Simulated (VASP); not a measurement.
Set up this calculation in VASP 6.6.1, as the native input.

* Task: single point
* Functional: r2SCAN
* Potentials or basis: VASP PAW PBE potentials, release 64 (Sc_sv, Al, N)
* Cutoff: 520 eV
* k mesh: 6 × 6 × 6
* Occupations: gaussian, width 0.01 eV
* Spin: no spin polarisation
* Dipole correction: no
* Further INCAR settings: LREAL = Auto; ALGO = Normal; EDIFF = 1e-06; NBANDS = 54

Crystal: ScAl3N4.

```
CELL_PARAMETERS angstrom
4.83125 -2.78708 -0.00474
-3.22596 -0.01747 -4.94255
3.25830 5.63908 -0.00135
ATOMIC_POSITIONS crystal
Sc 0.35275 0.04189 0.00521
Sc 0.94232 0.53463 0.13542
Al 0.83277 0.00995 0.25787
Al 0.34315 0.01860 0.50946
Al 0.84695 0.01985 0.74881
Al 0.41877 0.51167 0.38773
Al 0.92601 0.51628 0.62879
Al 0.42720 0.52688 0.87234
N 0.60323 0.58289 0.14823
N 0.14323 0.60164 0.41714
N 0.63871 0.59878 0.64650
N 0.13751 0.60000 0.88527
N 0.73545 0.08955 0.02239
N 0.19994 0.08516 0.28640
N 0.71057 0.09601 0.52365
N 0.21345 0.11022 0.76079
```

This cell differs from its parent crystal: atoms moved along the polar distortion.

One way to write it, as run:

POSCAR

```
ScAl3N4
1.0
    4.8312459312     -2.7870815656     -0.0047364686
   -3.2259568634     -0.0174676097     -4.9425476815
    3.2583033716      5.6390760687     -0.0013518177
Sc Al N
2 6 8
Direct
    0.3527486540      0.0418880742      0.0052125540
    0.9423197540      0.5346303814      0.1354233127
    0.8327735358      0.0099533744      0.2578683476
    0.3431450835      0.0186036690      0.5094624804
    0.8469520990      0.0198502215      0.7488138598
    0.4187690450      0.5116695954      0.3877317096
    0.9260123048      0.5162829026      0.6287869100
    0.4272001623      0.5268781486      0.8723383673
    0.6032318699      0.5828850579      0.1482294529
    0.1432282072      0.6016356665      0.4171437870
    0.6387057628      0.5987781343      0.6464988687
    0.1375093529      0.5999978464      0.8852714787
    0.7354511719      0.0895505111      0.0223867765
    0.1999377919      0.0851577772      0.2863952777
    0.7105655643      0.0960137626      0.5236471498
    0.2134496408      0.1102248769      0.7607896674
```

INCAR.step1

```
  PREC = Accurate
  ENCUT = 520
  ISMEAR = 0
  SIGMA = 0.01
  LREAL = Auto
  LASPH = True
  NELM = 100
  NBANDS = 54
  GGA = PE
  ALGO = Normal
  EDIFF = 1E-4
  LWAVE = True
  LCHARG = False
  KPAR = 4
```

INCAR.step2

```
  PREC = Accurate
  ENCUT = 520
  EDIFF = 1E-6
  ISMEAR = 0
  SIGMA = 0.01
  LREAL = Auto
  LASPH = True
  NELM = 100
  ALGO = Normal
  ISIF = 2
  LWAVE = False
  LCHARG = False
  METAGGA = R2SCAN
  LMIXTAU = True
  NBANDS = 54
  ISTART = 1
  KPAR = 4
```

KPOINTS

```
Automatic mesh
0
Gamma
  6 6 6
```

Potentials or basis: VASP PAW PBE potentials, release 64 (Sc_sv, Al, N).

Run with:

```bash
$ cat potpaw_PBE.64/Sc_sv/POTCAR potpaw_PBE.64/Al/POTCAR potpaw_PBE.64/N/POTCAR > POTCAR
$ cp INCAR.step1 INCAR
$ mpirun -np 4 vasp_std > vasp.out
$ cp INCAR.step2 INCAR
$ mpirun -np 4 vasp_std > vasp.out
```

It gave:

- Pressure: 1.1 GPa
- Largest force: 1.636 eV/Å
- Band gap on the k mesh: 3.41 eV (least direct gap 3.71 eV)

Caveat: the cell differs from its parent crystal (atoms moved along the polar distortion); the stress differs along the axes, from -9 to 6 GPa; the PAW data sets were made with another functional, which shifts forces and pressure a little.

It took 41 min on 4 MPI ranks on Oxide Virtual Turin-like Processor, on a shared host, peak memory 0.75 GiB a rank.
